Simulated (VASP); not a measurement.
# InMo17S35 (a cell with a defect) in VASP: further runs, part 2 of 2

VASP 6.6.1. The steps go on from the part before.

## (3) Single point, PBE

INCAR

```
  PREC = Accurate
  ENCUT = 400
  EDIFF = 1E-6
  ISMEAR = -1
  SIGMA = 0.01
  LREAL = Auto
  LASPH = T
  NELM = 120
  ALGO = Normal
  ISIF = 2
  LWAVE = F
  LCHARG = F
  GGA = PE
  NELECT = 460.0
  NBANDS = 262
  GGA_COMPAT = F
```

KPOINTS

```
regular mesh
0
Gamma
  1 1 1
```

POSCAR

```
InMo17S35
1.0
    9.3669868000      0.0000000800      0.0000000000
   -4.6834934700      8.1120484800      0.0000000000
    0.0000000000      0.0000000000     12.0827026900
Mo S In
17 35 1
Direct
    0.2219157734      0.1109108241      0.2539834074
    0.1052414934      0.2173487986      0.7513467171
    0.2222358479      0.4439680053      0.2536547558
    0.0932414670      0.5506749625      0.7475790998
    0.2220684768      0.7769886975      0.2541699551
    0.1095059916      0.8836523856      0.7550783326
    0.5554184220      0.1108883851      0.2544966204
    0.4449468187      0.2185270427      0.7522776347
    0.5551254264      0.4440664974      0.2536640252
    0.5552967500      0.7771789051      0.2539068517
    0.4461255430      0.8968337630      0.7527250511
    0.8895148395      0.1113262490      0.2540247889
    0.7832644033      0.2248362965      0.7526744002
    0.8891875824      0.4438040450      0.2541339532
    0.7826985781      0.5494313734      0.7553202486
    0.8886282781      0.7773789746      0.2536398585
    0.7820462349      0.8929852867      0.7561560716
    0.2203716044      0.1068321996      0.6255057493
    0.1116065449      0.2230779310      0.3832866800
    0.2208077810      0.1094867695      0.8820780643
    0.1114712517      0.2226168884      0.1239718495
    0.1117153484      0.5541342612      0.3832302357
    0.2139566675      0.4445306253      0.6368110014
    0.1116268330      0.5546759246      0.1242798104
    0.2236596765      0.7784138615      0.6229799072
    0.1108906184      0.8886945152      0.3826509779
    0.2248318898      0.7727954286      0.8826138715
    0.1111596469      0.8885574351      0.1247798641
    0.5580624829      0.1131520549      0.6231044654
    0.4439566302      0.2219214997      0.3829110191
    0.5596625266      0.1145650149      0.8803057787
    0.4442650903      0.2214319809      0.1251385587
    0.5581642013      0.4432372371      0.6260357632
    0.4438729165      0.5548985531      0.3826762206
    0.5679009751      0.4324944511      0.8932129075
    0.4434868996      0.5548518325      0.1238046684
    0.5570358193      0.7850236560      0.6231319427
    0.4439482244      0.8883123643      0.3829019979
    0.5637488226      0.8016485566      0.8942342849
    0.4442871674      0.8888866952      0.1253780747
    0.8889519949      0.1071297751      0.6237301532
    0.7781104936      0.2217873749      0.3828129450
    0.8958177289      0.1194407221      0.8851837436
    0.7773990881      0.2215224604      0.1253392588
    0.8823537878      0.4417655957      0.6174151753
    0.7773645531      0.5550217000      0.3824609542
    0.8954002108      0.4403283507      0.8881464086
    0.7778671042      0.5545569592      0.1250057242
    0.8851808570      0.7759734110      0.6277778403
    0.7780244505      0.8886344745      0.3826407981
    0.8862734426      0.7757968834      0.8832907069
    0.7778738280      0.8892020253      0.1249179127
    0.4399193374      0.5534090404      0.7780217093
```

Potentials or basis: VASP PAW PBE potentials, release 64 (Mo_sv, S, In_d).

Launch:

```
> cat potpaw_PBE.64/Mo_sv/POTCAR potpaw_PBE.64/S/POTCAR potpaw_PBE.64/In_d/POTCAR > POTCAR
> mpirun -np 1 vasp_gam > vasp.out
```

OUTCAR:

```text
PREC = Accurate
   ENCUT = 400
   EDIFF = 1E-6
   ISMEAR = -1
   LREAL = Auto
   LASPH = T
   NELM = 120
   ISIF = 2
   GGA = PE
   NELECT = 460.0

 ion  position               nearest neighbor table
   1  0.222  0.111  0.254-  26 2.38  30 2.38  32 2.38  28 2.39  19 2.39  21 2.39  12 3.12   3 3.12
                             9 3.12  16 3.12   7 3.12   5 3.13
   2  0.105  0.217  0.751-  23 2.31  41 2.34  43 2.35  18 2.38  20 2.40  17 3.03  13 3.05   6 3.15
[... 590 lines left out ...]
  Total       39.7424842     39.7810743     15.9607945     -0.9966288     -0.0965654      0.4103539
  in kB       69.3539268     69.4212696     27.8529084     -1.7391998     -0.1685146      0.7161016
  external PRESSURE =      55.5427016 kB  Pullay stress =       0.0000000 kB

 VOLUME and BASIS-vectors are now :
 -----------------------------------------------------------------------------
  energy-cutoff  :      400.00
  volume of cell :      918.11
      direct lattice vectors                 reciprocal lattice vectors
     9.366986800  0.000000080  0.000000000     0.106757917  0.061636713  0.000000000
    -4.683493470  8.112048480  0.000000000    -0.000000001  0.123273424  0.000000000
     0.000000000  0.000000000 12.082702690     0.000000000  0.000000000  0.082762940

 POSITION                                       TOTAL-FORCE (eV/Angst)
 -----------------------------------------------------------------------------------
      1.55923      0.89971      3.06881         0.002526      0.001384      0.018165
     -0.03216      1.76314      9.07830        -0.022304      0.336189     -0.014328
      0.00236      3.60149      3.06484        -0.002828     -0.002665      0.014316
     -1.70569      4.46710      9.03278         0.183449     -0.185800     -0.046029
     -1.55891      6.30297      3.07106         0.003459      0.002288      0.020442
     -3.11284      7.16823      9.12339         0.082532     -0.000896      0.035175
[... 45 lines left out ...]
      3.12176      7.21325      1.50935        -0.002891      0.003831      0.029425
      1.52883      4.48928      9.40060        -0.381404     -0.209976      0.273404
 -----------------------------------------------------------------------------------
    total drift:                                0.000078     -0.000840      0.003446

  FREE ENERGIE OF THE ION-ELECTRON SYSTEM (eV)
  ---------------------------------------------------
  free  energy   TOTEN  =      -379.2041903382 eV

  energy  without entropy=     -379.2040693826  energy(sigma->0) =     -379.20412986
```

stdout:

```text
POSCAR found type information on POSCAR MoS In
 POSCAR found :  3 types and      53 ions
 scaLAPACK will be used
 LDA part: xc-table for (Slater+PW92), standard interpolation
 POSCAR, INCAR and KPOINTS ok, starting setup
 FFT: planning ... GRIDC
 FFT: planning ... GRID_SOFT
 FFT: planning ... GRID
 WAVECAR not read
 entering main loop
 the old and the new charge density differ
 old charge density:   461.00000 new  460.00000
    0.105E+02
```

Run time: 14 min. Hardware: 1 thread of Intel Xeon 8259CL, shared host; peak memory 0.67 GiB.

Results:

```yaml
Free_energy: -379.2042 eV
Largest_force: 1.248 eV/Å
```

Forces in eV/Å, atoms in the order of the input:
```
Mo   0.003  0.001  0.018
Mo  -0.022  0.336 -0.014
Mo  -0.003 -0.003  0.014
Mo   0.183 -0.186 -0.046
Mo   0.003  0.002  0.020
Mo   0.083 -0.001  0.035
Mo  -0.009 -0.004  0.023
Mo   0.001  0.053 -0.005
Mo  -0.007  0.004  0.015
Mo   0.001 -0.004  0.018
Mo   0.038 -0.007 -0.003
Mo  -0.002  0.008  0.019
Mo  -0.016 -0.004  0.014
Mo   0.005 -0.007  0.020
Mo  -0.011  0.089  0.038
Mo  -0.001  0.001  0.013
Mo   0.079 -0.104  0.046
S   -0.044  0.020  0.071
S   -0.005  0.006  0.007
S   -0.061  0.035 -0.032
S   -0.006  0.002  0.022
S    0.006 -0.010  0.006
S   -0.035  0.021 -1.247
S    0.000 -0.006  0.025
S    0.027 -0.057  0.052
S    0.004  0.006  0.003
S    0.058 -0.097 -0.038
S    0.006  0.003  0.029
S   -0.031 -0.004  0.025
S   -0.004  0.002  0.011
S   -0.030  0.019 -0.039
S    0.002 -0.002  0.027
S   -0.068  0.124  0.124
S    0.000 -0.002 -0.003
S    0.057  0.050  0.024
S   -0.004 -0.001  0.024
S    0.039 -0.103  0.096
S   -0.001  0.000  0.010
S    0.031 -0.002  0.035
S    0.000  0.005  0.030
S    0.027 -0.079  0.126
S   -0.002 -0.004  0.013
S    0.030  0.015 -0.069
S   -0.008 -0.005  0.026
S   -0.086  0.008  0.063
S   -0.005  0.000  0.001
S    0.016 -0.004 -0.044
S    0.002 -0.004  0.029
S    0.066  0.050  0.011
S    0.000  0.000  0.003
S    0.076  0.042  0.049
S   -0.003  0.004  0.029
In  -0.381 -0.210  0.273
```

Caveat: the k points lie up to 0.77 Å⁻¹ apart; the cell carries a net charge on a neutralising background, which shifts energy and pressure; the cell is charged against a uniform background, so pressure and absolute levels hang on convention.
